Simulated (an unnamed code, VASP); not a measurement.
YN in VASP and in the unnamed code

INCAR

```
SYSTEM = YN
PREC = Accurate ; ENCUT = 600
EDIFF = 1E-6 ; ISMEAR = 0
SIGMA = 0.1 ; LREAL = .False.
LASPH = .True. ; NELM = 120
ALGO = Normal ; ISIF = 2
LWAVE = .False. ; LCHARG = .True.
GGA = B5 ; ALDAX = 1.0
AGGAX = 1.0 ; AGGAC = 1.0
ALDAC = 0.0 ; LELF = .True.
LVHAR = .True. ; NBANDS = 15
GGA_COMPAT = .False.
```

KPOINTS

```
Automatic mesh
0
Gamma
  2 2 2
  0 0 0
```

POSCAR

```
YN
1.0
    0.0000000000      2.6479930000      2.6479930000
    2.6479930000      0.0000000000      2.6479930000
    2.6479930000      2.6479930000      0.0000000000
Y N
1 1
Direct
    0.0000000000      0.0000000000      0.0000000000
    0.7500000000      0.7500000000      0.7500000000
```

Input for the unnamed code:

```yaml
crystal:
  lattice:
    - [0.0, 2.647993, 2.647993]
    - [2.647993, 0.0, 2.647993]
    - [2.647993, 2.647993, 0.0]
  atoms:
    - { symbol: "Y", position: [0.0, 0.0, 0.0] }
    - { symbol: "N", position: [0.75, 0.75, 0.75] }
basis:
  ecutwfc: 420
kpoints:
  mp_grid: { grid: [2, 2, 2] }
hamiltonian:
  xc: blyp
scf:
  occupations: { method: gaussian, width: 0.1 }
output:
  forces: true
  stress: true
  eigenvalues: true
```

Alike in both runs: task single point; functional BLYP; k mesh 2 × 2 × 2; occupations gaussian, width 0.1 eV; no spin polarisation.

|  | VASP | unnamed code |
| --- | --- | --- |
| version | VASP 6.6.1 | unnamed code |
| potentials or method | VASP PAW PBE potentials, release 64 (Y_sv, N), cutoff 600 eV | scalar-relativistic, plane waves, PAW |
| valence electrons in the cell | 16 | 16 |

```tsv
	VASP	unnamed code	unnamed code less VASP
gap on the k mesh at the Fermi level (eV)	2.19	2.19	+0.001
least direct gap on the mesh (eV)	2.34	2.34	+0.005
pressure (GPa)	3.3	3.3	+0.04
```

VASP's potentials were made for PBE, not for BLYP.

The k mesh is coarse, so the values compare programs but aren't converged.

Time and hardware:

|  | VASP | unnamed code |
| --- | --- | --- |
| wall time | not given | 1.3 s |
| run on | 1 core | 1 thread |
| processor | Intel Xeon 8259CL | not recorded |
| launch command | `mpirun -np 1 vasp_std > vasp.out` | `dft run input.yaml --threads 1 --pin off --max-ram 1331MiB --backend cpu --events-out ev --progress --plain --runs-dir out` |

Each time is that of a single run on a host shared with other jobs, which can slow it. A run may also have computed things that aren't shown. The unnamed code was a development build. These times show the scale of the cost.
